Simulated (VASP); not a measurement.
# BaTiO3 (Pm-3m) in VASP: further runs

The runs below take BaTiO3 through single point, relaxation of cell and atoms, with PBE.

Everything below comes from runs of VASP 6.6.1. Logs are shortened: lines on timing, memory, paths and dates and some standing lists are left out, and cuts for length are marked.

## (1) The cell of the first run

It takes space group Pm-3m (No. 221, cubic). Conventional cell: a = 4.019 Å, b = 4.019 Å, c = 4.019 Å, α = 90.00°, β = 90.00°, γ = 90.00°. Within 3.7 Å of Ba (site symmetry m-3m) lie 12 O at 2.84 Å and 8 Ti at 3.48 Å. Ti (site symmetry m-3m) has 6 O at 2.01 Å within 2.7 Å. Within 2.7 Å of O (site symmetry 4/mmm) lie 2 Ti at 2.01 Å.

## (2) Single point, PBE

Contents of INCAR:

```
  ALGO = Normal
  EDIFF = 1E-6
  ENCUT = 600
  GGA = PE
  GGA_COMPAT = F
  ISIF = 2
  ISMEAR = 0
  LASPH = T
  LCHARG = F
  LREAL = F
  LWAVE = F
  NBANDS = 28
  NELM = 120
  PREC = Accurate
  SIGMA = 0.02
```

Contents of KPOINTS:

```
k-points
0
Gamma
  8 8 8
```

Contents of POSCAR:

```
BaTiO3
1.0
    4.0193931185      0.0000000000      0.0000000000
    0.0000000000      4.0193931185      0.0000000000
    0.0000000000      0.0000000000      4.0193931185
Ba Ti O
1 1 3
Direct
    0.0000000000      0.0000000000      0.0000000000
    0.5000000000      0.5000000000      0.5000000000
    0.5000000000      0.5000000000      0.0000000000
    0.0000000000      0.5000000000      0.5000000000
    0.5000000000      0.0000000000      0.5000000000
```

Potentials or basis: VASP PAW PBE potentials, release 64 (Ba_sv, Ti_sv, O).

Command:

```bash
cat potpaw_PBE.64/Ba_sv/POTCAR potpaw_PBE.64/Ti_sv/POTCAR potpaw_PBE.64/O/POTCAR > POTCAR
mpirun -np 1 vasp_std > vasp.out
```

OUTCAR:

```text
EDIFF = 1E-6
   ENCUT = 600
   GGA = PE
   ISIF = 2
   ISMEAR = 0
   LASPH = T
   LREAL = F
   NELM = 120
   PREC = Accurate

 ion  position               nearest neighbor table
   1  0.000  0.000  0.000-   3 2.84   4 2.84   5 2.84   4 2.84   5 2.84   3 2.84   4 2.84   4 2.84
                             3 2.84   5 2.84   5 2.84   3 2.84   2 3.48   2 3.48   2 3.48   2 3.48
   2  0.500  0.500  0.500-   3 2.01   4 2.01   5 2.01   3 2.01   5 2.01   4 2.01   1 3.48   1 3.48
                             1 3.48   1 3.48   1 3.48   1 3.48   1 3.48   1 3.48
   3  0.500  0.500  0.000-   2 2.01   2 2.01   1 2.84   1 2.84   1 2.84   1 2.84
   4  0.000  0.500  0.500-   2 2.01   2 2.01   1 2.84   1 2.84   1 2.84   1 2.84
   5  0.500  0.000  0.500-   2 2.01   2 2.01   1 2.84   1 2.84   1 2.84   1 2.84

  LATTYP: Found a simple cubic cell.
 ALAT       =     4.0193931185

  Lattice vectors:

 A1 = (   4.0193931185,   0.0000000000,   0.0000000000)
 A2 = (   0.0000000000,   4.0193931185,   0.0000000000)
 A3 = (   0.0000000000,   0.0000000000,   4.0193931185)

Analysis of symmetry for initial positions (statically):
=====================================================================
 Subroutine PRICEL returns:
 Original cell was already a primitive cell.

 Routine SETGRP: Setting up the symmetry group for a
 simple cubic supercell.

 Subroutine GETGRP returns: Found 48 space group operations
 (whereof 48 operations were pure point group operations)
 out of a pool of 48 trial point group operations.

The static configuration has the point symmetry O_h .

Analysis of symmetry for dynamics (positions and initial velocities):
=====================================================================
 Subroutine PRICEL returns:
 Original cell was already a primitive cell.

 Routine SETGRP: Setting up the symmetry group for a
 simple cubic supercell.

 Subroutine GETGRP returns: Found 48 space group operations
 (whereof 48 operations were pure point group operations)
 out of a pool of 48 trial point group operations.

The dynamic configuration has the point symmetry O_h .

 Subroutine INISYM returns: Found 48 space group operations
 (whereof 48 operations are pure point group operations),
 and found     1 'primitive' translations

----------------------------------------------------------------------------------------

                                     Primitive cell

  volume of cell :      64.9354

  direct lattice vectors                    reciprocal lattice vectors
     4.019393119  0.000000000  0.000000000     0.248793778  0.000000000  0.000000000
     0.000000000  4.019393119  0.000000000     0.000000000  0.248793778  0.000000000
     0.000000000  0.000000000  4.019393119     0.000000000  0.000000000  0.248793778

  length of vectors
     4.019393119  4.019393119  4.019393119     0.248793778  0.248793778  0.248793778

  position of ions in fractional coordinates (direct lattice)
     0.000000000  0.000000000  0.000000000
     0.500000000  0.500000000  0.500000000
     0.500000000  0.500000000  0.000000000
     0.000000000  0.500000000  0.500000000
     0.500000000  0.000000000  0.500000000

  ion indices of the primitive-cell ions
   primitive index   ion index
                 1           1
                 2           2
                 3           3
                 4           4
                 5           5

----------------------------------------------------------------------------------------

 KPOINTS: k-points

Automatic generation of k-mesh.
 Grid dimensions read from file:
 generate k-points for:    8    8    8

 Generating k-lattice:

  Cartesian coordinates                     Fractional coordinates (reciprocal lattice)
     0.031099222  0.000000000  0.000000000     0.125000000  0.000000000  0.000000000
     0.000000000  0.031099222  0.000000000     0.000000000  0.125000000  0.000000000
     0.000000000  0.000000000  0.031099222     0.000000000  0.000000000  0.125000000

  Length of vectors
     0.031099222  0.031099222  0.031099222

  Shift w.r.t. Gamma in fractional coordinates (k-lattice)
     0.000000000  0.000000000  0.000000000

 Subroutine IBZKPT returns following result:
 ===========================================

 Found     35 irreducible k-points:

 Following reciprocal coordinates:
            Coordinates               Weight
  0.000000  0.000000  0.000000      1.000000
  0.125000  0.000000  0.000000      6.000000
  0.250000  0.000000  0.000000      6.000000
  0.375000  0.000000  0.000000      6.000000
  0.500000  0.000000  0.000000      3.000000
  0.125000  0.125000  0.000000     12.000000
[... 16 lines left out ...]
  0.375000  0.375000  0.125000     24.000000
  0.500000  0.375000  0.125000     24.000000
 [... further k-points ...]
   k-points           NKPTS =     35   k-points in BZ     NKDIM =     35   number of bands    NBANDS=     28
   number of dos      NEDOS =    301   number of ions     NIONS =      5
   total plane-waves  NPLWV =  32768
   dimension x,y,z NGX =    32 NGY =   32 NGZ =   32
   dimension x,y,z NGXF=    64 NGYF=   64 NGZF=   64
   ions per type =               1   1   3
   NGX,Y,Z   is equivalent  to a cutoff of  13.24, 13.24, 13.24 a.u.
   NGXF,Y,Z  is equivalent  to a cutoff of  26.47, 26.47, 26.47 a.u.
 SYSTEM =  unknown system
   PREC   = accura    normal or accurate (medium, high low for compatibility)
   ISTART =      0    job   : 0-new  1-cont  2-samecut
   ICHARG =      2    charge: 1-file 2-atom 10-const
   ISPIN  =      1    spin polarized calculation?
   LNONCOLLINEAR =      F non collinear calculations
   LSORBIT =      F    spin-orbit coupling
   LASPH  =      T    aspherical Exc in radial PAW
   ENCUT  =  600.0 eV  44.10 Ry    6.64 a.u.   8.03  8.03  8.03*2*pi/ulx,y,z
   NELM   =    120;   NELMIN=  2; NELMDL= -5     # of ELM steps
   EDIFF  = 0.1E-05   stopping-criterion for ELM
   LREAL  =      F    real-space projection
   EDIFFG = 0.1E-04   stopping-criterion for IOM
   NSW    =      0    number of steps for IOM
   IBRION =     -1    ionic relax: 0-MD 1-quasi-New 2-CG
   NFREE  =      0    steps in history (QN), initial steepest desc. (CG)
   ISIF   =      2    stress and relaxation
   ISYM   =      2    0-nonsym 1-usesym 2-fastsym
   POTIM  = 0.5000    time-step for ionic-motion
   TEBEG  =    0.0;   TEEND  =   0.0 temperature during run
   PSTRESS=    0.0 pullay stress
   NELECT =      40.0000    total number of electrons
   NUPDOWN=      -1.0000    fix difference up-down
   EMIN   =  10.00;   EMAX   =-10.00  energy-range for DOS
   EFERMI =   0.00;   METHOD = LEGACY
   ISMEAR =     0;   SIGMA  =   0.02  broadening in eV -4-tet -1-fermi 0-gaus
   EFERMI_NEDOS =   21; number of points for ismear=-14 and -15
   IALGO  =     38    algorithm
   IMIX   =      4    mixing-type and parameters
     AMIX     =   0.40;   BMIX     =  1.00
     AMIX_MAG =   1.60;   BMIX_MAG =  1.00
  volume/ion in A,a.u.               =      12.99        87.64
  Fermi-wavevector in a.u.,A,eV,Ry     =   1.392946  2.632287 26.399372  1.940299
  Thomas-Fermi vector in A             =   2.516640
   LORBIT       =      0    0 simple, 1 ext, 2 COOP (PROOUT), +10 PAW based schemes
   GGA     = PE    functional components
   LHFCALC =     F    Hartree Fock is set to
   AEXX    =    0.0000 exact exchange contribution
   IVDW    =     0    specifies the selected vdW correction
   LEPSILON=     F    determine dielectric tensor
   LRPA    =     F    only Hartree local field effects (RPA)
 non-spin polarized calculation
 Gauss-broadening in eV      SIGMA  =   0.02
  energy-cutoff  :      600.00
  volume of cell :       64.94
 maximum number of plane-waves:      2216
   NGX = 17   NGY = 17   NGZ = 17

 number of electron      40.0000005 magnetization

 Free energy of the ion-electron system (eV)
  ---------------------------------------------------
  ext. energy  EPLUGINS =         0.00000000
  ---------------------------------------------------
  free energy    TOTEN  =       -39.98846789 eV

  energy without entropy =      -39.98846789  energy(sigma->0) =      -39.98846789

 E-fermi :   3.9801     XC(G=0): -11.1934

 val. band max:        3.7353696260   @ k =   0.5000   0.5000   0.5000
 cond. band min:       5.4556759299   @ k =   0.0000   0.0000   0.0000
 fundamental gap:      1.7203063039
 Fermi energy:         3.9801296963

 k-point     1 :       0.0000    0.0000    0.0000
  band No.  band energies     occupation
      1     -52.9552      2.00000
      2     -29.1598      2.00000
      3     -29.1598      2.00000
      4     -29.1598      2.00000
      5     -21.1064      2.00000
      6     -13.1288      2.00000
[... 20 lines left out ...]
     27       8.7730      0.00000
     28      10.9830      0.00000

 k-point     2 :       0.1250    0.0000    0.0000
  band No.  band energies     occupation
      1     -52.9551      2.00000
      2     -29.1670      2.00000
      3     -29.1595      2.00000
      4     -29.1595      2.00000
      5     -21.0905      2.00000
      6     -13.1343      2.00000
[... 20 lines left out ...]
     27       9.0763      0.00000
     28      11.3555      0.00000

 k-point     3 :       0.2500    0.0000    0.0000
  band No.  band energies     occupation
      1     -52.9548      2.00000
      2     -29.1843      2.00000
      3     -29.1589      2.00000
      4     -29.1589      2.00000
      5     -21.0514      2.00000
      6     -13.1910      2.00000
[... 20 lines left out ...]
     27       9.8741      0.00000
     28      12.0464      0.00000

 k-point     4 :       0.3750    0.0000    0.0000
  band No.  band energies     occupation
      1     -52.9545      2.00000
      2     -29.2016      2.00000
      3     -29.1582      2.00000
      4     -29.1582      2.00000
      5     -21.0116      2.00000
      6     -13.2876      2.00000
[... 578 lines left out ...]
     27      12.0180      0.00000
     28      12.1707      0.00000

 k-point    23 :       0.3750    0.3750    0.1250
  band No.  band energies     occupation
      1     -52.9535      2.00000
      2     -29.1989      2.00000
      3     -29.1986      2.00000
      4     -29.1637      2.00000
      5     -20.9353      2.00000
      6     -12.8533      2.00000
[... 20 lines left out ...]
     27      11.9222      0.00000
     28      12.5419      0.00000

 k-point    24 :       0.5000    0.3750    0.1250
  band No.  band energies     occupation
      1     -52.9534      2.00000
      2     -29.2057      2.00000
      3     -29.1984      2.00000
      4     -29.1634      2.00000
      5     -20.9239      2.00000
      6     -12.7980      2.00000
[... 20 lines left out ...]
     27      11.8662      0.00000
     28      12.6601      0.00000

 [... further k-points ...]

------------------------ aborting loop because EDIFF is reached ----------------------------------------

  FORCE on cell =-STRESS in cart. coord.  units (eV):
  Direction    XX          YY          ZZ          XY          YZ          ZX
  --------------------------------------------------------------------------------------
  -------------------------------------------------------------------------------------
  Total        0.6213010      0.6213010      0.6213010      0.0000000      0.0000000     -0.0000000
  in kB       15.3296115     15.3296115     15.3296115      0.0000000      0.0000000     -0.0000000
  external PRESSURE =      15.3296115 kB  Pullay stress =       0.0000000 kB

 VOLUME and BASIS-vectors are now :
 -----------------------------------------------------------------------------
  energy-cutoff  :      600.00
  volume of cell :       64.94
      direct lattice vectors                 reciprocal lattice vectors
     4.019393119  0.000000000  0.000000000     0.248793778  0.000000000  0.000000000
     0.000000000  4.019393119  0.000000000     0.000000000  0.248793778  0.000000000
     0.000000000  0.000000000  4.019393119     0.000000000  0.000000000  0.248793778

 POSITION                                       TOTAL-FORCE (eV/Angst)
 -----------------------------------------------------------------------------------
      0.00000      0.00000      0.00000         0.000000      0.000000      0.000000
      2.00970      2.00970      2.00970         0.000000      0.000000      0.000000
      2.00970      2.00970      0.00000         0.000000      0.000000      0.000000
      0.00000      2.00970      2.00970         0.000000      0.000000      0.000000
      2.00970      0.00000      2.00970         0.000000      0.000000      0.000000
 -----------------------------------------------------------------------------------
    total drift:                                0.000000     -0.000000     -0.000000

  FREE ENERGIE OF THE ION-ELECTRON SYSTEM (eV)
  ---------------------------------------------------
  free  energy   TOTEN  =       -39.9884678947 eV

  energy  without entropy=      -39.9884678947  energy(sigma->0) =      -39.98846789
```

Wall time 59 s (1 thread of Intel Xeon (Emerald Rapids), shared host); peak memory 0.23 GiB.

Results:

| Property | Result |
| --- | --- |
| Free energy | -39.9885 eV |
| Pressure | 1.5 GPa |
| Band gap on the k mesh | 1.72 eV (least direct gap 1.88 eV) |

Caveat: spin-orbit coupling is left out, which moves the levels of the heavy elements.

(Continued in part 2 of 2.)
